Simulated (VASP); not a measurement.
# TiO2 (Fm-3m) in VASP: single point with HSE06

Aim: the single point of TiO2 with HSE06.

Program: VASP 6.6.1. These are calculated values, not measurements. Logs are shortened: lines on timing, memory, paths and dates and some standing lists are left out, and cuts for length are marked.

## Step 1: The cell of the first run

It takes space group Fm-3m (No. 225, cubic). The conventional cell has a = 4.771 Å, b = 4.771 Å, c = 4.771 Å, α = 90.00°, β = 90.00°, γ = 90.00°. Ti (site symmetry m-3m) has 8 O at 2.07 Å within 2.7 Å. Within 2.7 Å of O (site symmetry -43m) lie 4 Ti at 2.07 Å and 6 O at 2.39 Å.

## Step 2: Single point, HSE06 (9.05 Å³/atom)

The input, POSCAR:

```
TiO2
1.0
    0.0000000000      2.3856000000      2.3856000000
    2.3856000000      0.0000000000      2.3856000000
    2.3856000000      2.3856000000      0.0000000000
Ti O
1 2
Direct
    0.0000000000      0.0000000000      0.0000000000
    0.2500000000      0.2500000000      0.2500000000
    0.7500000000      0.7500000000      0.7500000000
```

The input, INCAR.step1:

```
PREC = Accurate ; ENCUT = 520
EDIFF = 1E-5 ; ISMEAR = 0
SIGMA = 0.02 ; LREAL = False
LASPH = True ; NELM = 120
ALGO = Normal ; ISIF = 2
LWAVE = True ; LCHARG = False
NBANDS = 19 ; GGA = PE
GGA_COMPAT = False
```

The input, INCAR.step2:

```
PREC = Accurate ; ENCUT = 520
EDIFF = 1E-6 ; ISMEAR = 0
SIGMA = 0.02 ; LREAL = False
LASPH = True ; NELM = 120
ALGO = Normal ; ISIF = 2
LWAVE = False ; LCHARG = False
GGA = PE ; LHFCALC = True
HFSCREEN = 0.2079 ; PRECFOCK = Normal
NBANDS = 19 ; ISTART = 1
GGA_COMPAT = False
```

The input, KPOINTS:

```
Automatic mesh
0
Gamma
  6 6 6
```

Potentials or basis: VASP PAW PBE potentials, release 64 (Ti_sv, O).

The run is started by

```
cat potpaw_PBE.64/Ti_sv/POTCAR potpaw_PBE.64/O/POTCAR > POTCAR
cp INCAR.step1 INCAR
mpirun -np 1 vasp_std > vasp.out
cp INCAR.step2 INCAR
mpirun -np 1 vasp_std > vasp.out
```

OUTCAR:

```text
PREC = Accurate
   ENCUT = 520
   EDIFF = 1E-6
   ISMEAR = 0
   LREAL = False
   LASPH = True
   NELM = 120
   ISIF = 2
   GGA = PE
   LHFCALC = True
   HFSCREEN = 0.2079
   PRECFOCK = Normal
   ISTART = 1

 ion  position               nearest neighbor table
   1  0.000  0.000  0.000-   3 2.07   3 2.07   3 2.07   2 2.07   3 2.07   2 2.07   2 2.07   2 2.07

   2  0.250  0.250  0.250-   1 2.07   1 2.07   1 2.07   1 2.07
   3  0.750  0.750  0.750-   1 2.07   1 2.07   1 2.07   1 2.07

  LATTYP: Found a face centered cubic cell.
 ALAT       =     4.7712000000

  Lattice vectors:

 A1 = (   0.0000000000,   2.3856000000,   2.3856000000)
 A2 = (   2.3856000000,   0.0000000000,   2.3856000000)
 A3 = (   2.3856000000,   2.3856000000,   0.0000000000)

Analysis of symmetry for initial positions (statically):
=====================================================================
 Subroutine PRICEL returns:
 Original cell was already a primitive cell.

 Routine SETGRP: Setting up the symmetry group for a
 face centered cubic supercell.

 Subroutine GETGRP returns: Found 48 space group operations
 (whereof 48 operations were pure point group operations)
 out of a pool of 48 trial point group operations.

The static configuration has the point symmetry O_h .

Analysis of symmetry for dynamics (positions and initial velocities):
=====================================================================
 Subroutine PRICEL returns:
 Original cell was already a primitive cell.

 Routine SETGRP: Setting up the symmetry group for a
 face centered cubic supercell.

 Subroutine GETGRP returns: Found 48 space group operations
 (whereof 48 operations were pure point group operations)
 out of a pool of 48 trial point group operations.

The dynamic configuration has the point symmetry O_h .

 Subroutine INISYM returns: Found 48 space group operations
 (whereof 48 operations are pure point group operations),
 and found     1 'primitive' translations

----------------------------------------------------------------------------------------

                                     Primitive cell

  volume of cell :      27.1533

  direct lattice vectors                    reciprocal lattice vectors
     0.000000000  2.385600000  2.385600000    -0.209590879  0.209590879  0.209590879
     2.385600000  0.000000000  2.385600000     0.209590879 -0.209590879  0.209590879
     2.385600000  2.385600000  0.000000000     0.209590879  0.209590879 -0.209590879

  length of vectors
     3.373747874  3.373747874  3.373747874     0.363022051  0.363022051  0.363022051

  position of ions in fractional coordinates (direct lattice)
     0.000000000  0.000000000  0.000000000
     0.250000000  0.250000000  0.250000000
     0.750000000  0.750000000  0.750000000

  ion indices of the primitive-cell ions
   primitive index   ion index
                 1           1
                 2           2
                 3           3

----------------------------------------------------------------------------------------

 KPOINTS: Automatic mesh

Automatic generation of k-mesh.
 Grid dimensions read from file:
 generate k-points for:    6    6    6

 Generating k-lattice:

  Cartesian coordinates                     Fractional coordinates (reciprocal lattice)
    -0.034931813  0.034931813  0.034931813     0.166666667  0.000000000  0.000000000
     0.034931813 -0.034931813  0.034931813     0.000000000  0.166666667  0.000000000
     0.034931813  0.034931813 -0.034931813     0.000000000  0.000000000  0.166666667

  Length of vectors
     0.060503675  0.060503675  0.060503675

  Shift w.r.t. Gamma in fractional coordinates (k-lattice)
     0.000000000  0.000000000  0.000000000

 Subroutine IBZKPT returns following result:
 ===========================================

 Found     16 irreducible k-points:

 Following reciprocal coordinates:
            Coordinates               Weight
  0.000000  0.000000  0.000000      1.000000
  0.166667  0.000000  0.000000      8.000000
  0.333333  0.000000  0.000000      8.000000
  0.500000  0.000000  0.000000      4.000000
  0.166667  0.166667  0.000000      6.000000
  0.333333  0.166667  0.000000     24.000000
[... 8 lines left out ...]
 -0.333333  0.333333  0.166667     24.000000
 -0.333333  0.500000  0.166667     12.000000
   k-points           NKPTS =     16   k-points in BZ     NKDIM =    216   number of bands    NBANDS=     19
   number of dos      NEDOS =    301   number of ions     NIONS =      3
   total plane-waves  NPLWV =  21952
   dimension x,y,z NGX =    28 NGY =   28 NGZ =   28
   dimension x,y,z NGXF=    56 NGYF=   56 NGZF=   56
   ions per type =               1   2
   NGX,Y,Z   is equivalent  to a cutoff of  13.80, 13.80, 13.80 a.u.
   NGXF,Y,Z  is equivalent  to a cutoff of  27.59, 27.59, 27.59 a.u.
 SYSTEM =  unknown system
   PREC   = accura    normal or accurate (medium, high low for compatibility)
   ISTART =      1    job   : 0-new  1-cont  2-samecut
   ICHARG =      0    charge: 1-file 2-atom 10-const
   ISPIN  =      1    spin polarized calculation?
   LNONCOLLINEAR =      F non collinear calculations
   LSORBIT =      F    spin-orbit coupling
   LASPH  =      T    aspherical Exc in radial PAW
   ENCUT  =  520.0 eV  38.22 Ry    6.18 a.u.   6.27  6.27  6.27*2*pi/ulx,y,z
   NELM   =    120;   NELMIN=  2; NELMDL=  0     # of ELM steps
   EDIFF  = 0.1E-05   stopping-criterion for ELM
   LREAL  =      F    real-space projection
   EDIFFG = 0.1E-04   stopping-criterion for IOM
   NSW    =      0    number of steps for IOM
   IBRION =     -1    ionic relax: 0-MD 1-quasi-New 2-CG
   NFREE  =      0    steps in history (QN), initial steepest desc. (CG)
   ISIF   =      2    stress and relaxation
   ISYM   =      3    0-nonsym 1-usesym 2-fastsym
   POTIM  = 0.5000    time-step for ionic-motion
   TEBEG  =    0.0;   TEEND  =   0.0 temperature during run
   PSTRESS=    0.0 pullay stress
   NELECT =      24.0000    total number of electrons
   NUPDOWN=      -1.0000    fix difference up-down
   EMIN   =  10.00;   EMAX   =-10.00  energy-range for DOS
   EFERMI =   0.00;   METHOD = LEGACY
   ISMEAR =     0;   SIGMA  =   0.02  broadening in eV -4-tet -1-fermi 0-gaus
   EFERMI_NEDOS =   21; number of points for ismear=-14 and -15
   IALGO  =     38    algorithm
   IMIX   =      1    mixing-type and parameters
     AMIX     =   0.40;   BMIX     =  1.00
     AMIX_MAG =   1.60;   BMIX_MAG =  1.00
  volume/ion in A,a.u.               =       9.05        61.08
  Fermi-wavevector in a.u.,A,eV,Ry     =   1.571102  2.968952 33.584082  2.468360
  Thomas-Fermi vector in A             =   2.672736
   LORBIT       =      0    0 simple, 1 ext, 2 COOP (PROOUT), +10 PAW based schemes
   GGA     = PE    functional components
   LHFCALC =     T    Hartree Fock is set to
   PRECFOCK=normal    Normal, Fast or Accurate (Low or Medium for compatibility)
   ENCUT4O =  -1.0   cutoff for four orbital integrals eV
   NKREDX  =     1    reduce k-point grid by
   NKREDY  =     1    reduce k-point grid by
   NKREDZ  =     1    reduce k-point grid by
   AEXX    =    0.2500 exact exchange contribution
   HFSCREEN=    0.2079 screening length (either q_TF or 0.3 A-1)
   HFSCREENC=   0.2079 screening length for correlation (either q_TF or 0.3 A-1)
   ENCUTFOCK=  -1.0 apply spherical cutoff to Coloumb kernel
   IVDW    =     0    specifies the selected vdW correction
   LEPSILON=     F    determine dielectric tensor
   LRPA    =     F    only Hartree local field effects (RPA)
 non-spin polarized calculation
 Gauss-broadening in eV      SIGMA  =   0.02
  energy-cutoff  :      520.00
  volume of cell :       27.15
 maximum number of plane-waves:       751
 NGX is ok and might be reduce to    28
  NGX = 20; NGY = 20; NGZ = 20

 number of electron      23.9999997 magnetization

 Free energy of the ion-electron system (eV)
  ---------------------------------------------------
  ext. energy  EPLUGINS =         0.00000000
  ---------------------------------------------------
  free energy    TOTEN  =       -32.26474369 eV

  energy without entropy =      -32.26474369  energy(sigma->0) =      -32.26474369

 E-fermi :   7.0022     XC(G=0): -10.0838

 val. band max:        6.7958632300   @ k =   0.5000   0.5000   0.0000
 cond. band min:       9.4146607168   @ k =   0.0000   0.0000   0.0000
 fundamental gap:      2.6187974868
 Fermi energy:         7.0021647126

 k-point     1 :       0.0000    0.0000    0.0000
  band No.  band energies     occupation
      1     -55.4321      2.00000
      2     -29.8348      2.00000
      3     -29.8348      2.00000
      4     -29.8348      2.00000
      5     -14.9822      2.00000
      6     -10.7769      2.00000
[... 11 lines left out ...]
     18      16.0061      0.00000
     19      22.5569      0.00000

 k-point     2 :       0.1667    0.0000    0.0000
  band No.  band energies     occupation
      1     -55.4255      2.00000
      2     -29.9124      2.00000
      3     -29.8446      2.00000
      4     -29.8446      2.00000
      5     -14.6265      2.00000
      6     -11.1861      2.00000
[... 11 lines left out ...]
     18      17.0061      0.00000
     19      22.5129      0.00000

 k-point     3 :       0.3333    0.0000    0.0000
  band No.  band energies     occupation
      1     -55.4124      2.00000
      2     -30.0627      2.00000
      3     -29.8641      2.00000
      4     -29.8641      2.00000
      5     -13.8183      2.00000
      6     -11.9588      2.00000
[... 11 lines left out ...]
     18      18.4725      0.00000
     19      22.8493      0.00000

 k-point     4 :       0.5000    0.0000    0.0000
  band No.  band energies     occupation
      1     -55.4059      2.00000
      2     -30.1355      2.00000
      3     -29.8739      2.00000
      4     -29.8738      2.00000
      5     -13.2618      2.00000
      6     -12.4339      2.00000
[... 231 lines left out ...]
     18      19.3055      0.00000
     19      23.4476      0.00000

 k-point    15 :      -0.3333    0.3333    0.1667
  band No.  band energies     occupation
      1     -55.3993      2.00000
      2     -30.0699      2.00000
      3     -29.9980      2.00000
      4     -29.9089      2.00000
      5     -12.8122      2.00000
      6     -12.6001      2.00000
[... 11 lines left out ...]
     18      19.7708      0.00000
     19      24.3051      0.00000

 k-point    16 :      -0.3333    0.5000    0.1667
  band No.  band energies     occupation
      1     -55.3971      2.00000
      2     -30.0926      2.00000
      3     -29.9843      2.00000
      4     -29.9297      2.00000
      5     -12.7200      2.00000
      6     -12.5850      2.00000
[... 11 lines left out ...]
     18      20.1258      0.00000
     19      24.1225      0.00000

------------------------ aborting loop because EDIFF is reached ----------------------------------------

  FORCE on cell =-STRESS in cart. coord.  units (eV):
  Direction    XX          YY          ZZ          XY          YZ          ZX
  --------------------------------------------------------------------------------------
  -------------------------------------------------------------------------------------
  Total        0.1720631      0.1720631      0.1720631      0.0000000      0.0000000     -0.0000000
  in kB       10.1525575     10.1525575     10.1525575      0.0000000      0.0000000     -0.0000000
  external PRESSURE =      10.1525575 kB  Pullay stress =       0.0000000 kB

 VOLUME and BASIS-vectors are now :
 -----------------------------------------------------------------------------
  energy-cutoff  :      520.00
  volume of cell :       27.15
      direct lattice vectors                 reciprocal lattice vectors
     0.000000000  2.385600000  2.385600000    -0.209590879  0.209590879  0.209590879
     2.385600000  0.000000000  2.385600000     0.209590879 -0.209590879  0.209590879
     2.385600000  2.385600000  0.000000000     0.209590879  0.209590879 -0.209590879

 POSITION                                       TOTAL-FORCE (eV/Angst)
 -----------------------------------------------------------------------------------
      0.00000      0.00000      0.00000        -0.000000      0.000000      0.000000
      1.19280      1.19280      1.19280        -0.000000     -0.000000     -0.000000
      3.57840      3.57840      3.57840         0.000000      0.000000      0.000000
 -----------------------------------------------------------------------------------
    total drift:                                0.000000      0.000000      0.000000

  FREE ENERGIE OF THE ION-ELECTRON SYSTEM (eV)
  ---------------------------------------------------
  free  energy   TOTEN  =       -32.2647436938 eV

  energy  without entropy=      -32.2647436938  energy(sigma->0) =      -32.26474369
```

It took 1.9 h on 1 thread of Intel Xeon 8259CL, shared host; peak memory 0.27 GiB.

Results:

| Item | Value |
| --- | --- |
| Free energy | -32.2647 eV |
| Pressure | 1.0 GPa |
| Band gap on the k mesh | 2.62 eV (least direct gap 3.36 eV) |

Caveat: the PAW data sets were made with another functional, which shifts forces and pressure a little. A k mesh can miss the band edges.
